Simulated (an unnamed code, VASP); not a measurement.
**One calculation of CaPd, two programs**

```
CELL_PARAMETERS angstrom
3.53247 -0.07378 -0.06089
-0.07378 3.53879 0.00035
-0.06089 0.00035 3.47155
ATOMIC_POSITIONS crystal
Ca 0.01142 0.98420 0.03344
Pd 0.51809 0.50853 0.49086
```

Alike in both runs: task single point; functional LDA; k mesh 6 × 6 × 6; occupations gaussian, width 0.1 eV; no spin polarisation.

|  | VASP | unnamed code |
| --- | --- | --- |
| version | VASP 6.6.1 | unnamed code |
| potentials or method | VASP PAW LDA potentials, release 64 (Ca_sv, Pd), cutoff 520 eV | plane waves, PAW |
| valence electrons in the cell | 20 | 28 |

|  | VASP | unnamed code | unnamed code less VASP |
| --- | --- | --- | --- |
| pressure (GPa) | -4.0 | -4.3 | -0.27 |
| traceless stress, the component that is largest in VASP (GPa) | 1.05 | 1.02 | -0.025 |
| rms of the force components (eV/Å) | 0.209 | 0.203 | -0.0055 |

LDA's correlation is that of Perdew and Zunger in VASP and of Perdew and Wang (1992) in the unnamed code. Atom by atom the forces differ by 0.006 eV/Å (rms over components). VASP's potentials hold 20 valence electrons a cell and the unnamed code's 28, so a difference there can come from the potentials and not from the codes. The unnamed code's warnings: stress scf threshold loose.
